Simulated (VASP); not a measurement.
Te2Pt, 6 atoms in the cell. The cell holds a slab with vacuum, 6 atoms: a = 3.974 Å, b = 3.974 Å, c = 23.133 Å, α = 90.00°, β = 90.00°, γ = 120.00°.  This cell differs from its parent crystal: layers slid over each other.

| Quantity | Value |
| --- | --- |
| Program | VASP 6.6.1 |
| Task | single point |
| Functional | PBE |
| Dispersion | D3(BJ) |
| Potentials or basis | VASP PAW PBE potentials, release 64 (Pt, Te) |
| Cutoff | 400 eV |
| k mesh | 9 × 9 × 1 |
| Occupations | gaussian, width 0.05 eV |
| Spin | no spin polarisation |
| Dipole correction | yes |
| Further INCAR settings | ALGO = Normal; EDIFF = 1e-06; NBANDS = 31; NELMDL = -8 |

Potentials or basis: VASP PAW PBE potentials, release 64 (Pt, Te).

Run with:

```console
$ cat potpaw_PBE.64/Pt/POTCAR potpaw_PBE.64/Te/POTCAR > POTCAR
$ mpirun -np 1 vasp_std > vasp.out
```

Hardware: 1 thread of Oxide Virtual Turin-like Processor, with other jobs on the host.

**Question.** Estimate the wall time of this run.

**Answer.** Run time: 9.9 min on 1 thread of Oxide Virtual Turin-like Processor (shared host), peak memory 0.46 GiB. Counts: scf iterations 26, k points 41.
